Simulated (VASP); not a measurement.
The system is Al2O3.

```
Al O
1.0
     3.10194    0.00000    0.00000
    -1.55097    2.68636    0.00000
     0.00000    0.00000    4.83903
Al O
2 3
Direct
  0.33333 0.66667 0.24500
  0.66667 0.33333 0.75500
  0.00000 0.00000 0.00000
  0.33333 0.66667 0.64500
  0.66667 0.33333 0.35500
```

```yaml
Program: VASP 6.6.1
Task: relaxation of cell and atoms
Functional: PBE
Potentials_or_basis: VASP PAW PBE potentials, release 64 (Al, O)
Cutoff: 600 eV
k_mesh: 12 × 12 × 6
Occupations: fermi-dirac, width 0.02 eV
Spin: no spin polarisation
```

At the start: pressure 20.2 GPa; volume 8.06 Å³/atom.

Q: How do energy, volume and symmetry change on relaxing?

A: Over 22 steps the energy falls by 353.6 meV/atom and the volume is 9.33 Å³/atom (+15.7 %); space group P-3m1 (No. 164, to 0.1 Å) before and after.

The path:
```tsv
step	energy change (eV)	largest force (eV/Å)	pressure (GPa)	volume (Å³)
1	0.0000	2.2245	20.17	40.32
2	-0.7072	1.4848	-8.48	46.40
3	-0.7622	0.8400	-4.16	44.99
4	-1.1453	1.2096	-1.59	44.80
5	-1.3472	1.8483	4.57	44.20
6	-1.4872	1.8355	-2.81	45.43
7	-1.4921	1.6336	-1.83	45.25
8	-1.6715	0.9013	0.81	45.19
9	-1.7371	0.2363	4.56	45.12
10	-1.7620	0.1072	-1.46	46.73
11	-1.7626	0.0628	-0.70	46.51
12	-1.7655	0.1675	0.03	46.50
13	-1.7657	0.1990	0.26	46.50
14	-1.7675	0.0541	0.05	46.57
15	-1.7675	0.0632	0.03	46.58
16	-1.7678	0.0400	0.07	46.60
17	-1.7680	0.0205	0.10	46.62
18	-1.7680	0.0182	0.04	46.66
19	-1.7680	0.0134	0.04	46.65
20	-1.7680	0.0061	-0.06	46.68
21	-1.7680	0.0059	-0.07	46.68
22	-1.7680	0.0042	0.00	46.67
```

Final structure:
```
Al O
1.0
     2.90422    0.00000    0.00000
    -1.45211    2.51513    0.00000
     0.00000    0.00000    6.38972
Al O
2 3
Direct
  0.33333 0.66667 0.21246
  0.66667 0.33333 0.78754
  0.00000 0.00000 0.00000
  0.33333 0.66667 0.68519
  0.66667 0.33333 0.31481
```

Caveat: the volume moved by over 15 % at a fixed basis, so the end points are rough.

The PBE cell relaxation behind this (5 atoms in its input) took 6.8 min on one MPI rank of Intel Xeon 6975P-C (Granite Rapids). The command was `mpirun -np 1 vasp_std > vasp.out`. The host was shared with other jobs, which can slow a run.
